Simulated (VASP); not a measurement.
Write the native input for VASP 6.6.1 that does the following.

```yaml
Task: single point
Functional: LDA
Potentials_or_basis: VASP PAW LDA potentials, release 64 (Zn)
Cutoff: 500 eV
k_mesh: 12 × 12 × 6
Occupations: fermi-dirac, width 0.15 eV
Spin: no spin polarisation
Dipole_correction: no
Further_INCAR_settings: ALGO = Normal; EDIFF = 1e-06; NBANDS = 19
```

The structure of Zn lies in POSCAR:

```
Zn
1.0
    2.6430284590      0.0000000000      0.0000000000
   -1.3215142295      2.2889319384      0.0000000000
    0.0000000000      0.0000000000      4.9158349541
Zn
2
Direct
    0.3333333333      0.6666666667      0.2500000000
    0.6666666667      0.3333333333      0.7500000000
```

One way to write it, as run:

INCAR

```
SYSTEM = Zn
PREC     = Accurate       ! precision mode
ENCUT    = 500            ! plane-wave cutoff, eV
EDIFF    = 1E-6           ! SCF threshold, eV
ISMEAR   = -1             ! smearing method
SIGMA    = 0.15           ! smearing width, eV
LREAL    = .FALSE.        ! projectors in reciprocal space
LASPH    = .TRUE.         ! aspherical terms in the spheres
NELM     = 120            ! most SCF steps
ALGO     = Normal         ! electronic algorithm
ISIF     = 2              ! what is computed and relaxed
LWAVE    = .FALSE.        ! write WAVECAR
LCHARG   = .TRUE.         ! write CHGCAR
GGA      = CA             ! functional
LELF     = .TRUE.         ! ELF
LVHAR    = .TRUE.       
NBANDS   = 19             ! bands
GGA_COMPAT= .FALSE.
```

KPOINTS

```
regular mesh
0
G
  12 12 6
  0 0 0
```

Potentials or basis: VASP PAW LDA potentials, release 64 (Zn).

Run with:

```bash
$ cat potpaw_LDA.64/Zn/POTCAR > POTCAR
$ mpirun -np 1 vasp_std > vasp.out
```

It gave:

- Pressure: -6.7 GPa
- Band gap on the k mesh: zero (bands 12 and 13 overlap by 4.35 eV)

Caveat: the stress differs along the axes, from -9 to -3 GPa.

It took 17 s on 1 thread of Intel Xeon 8481C, with other jobs on the host, peak memory 0.15 GiB.
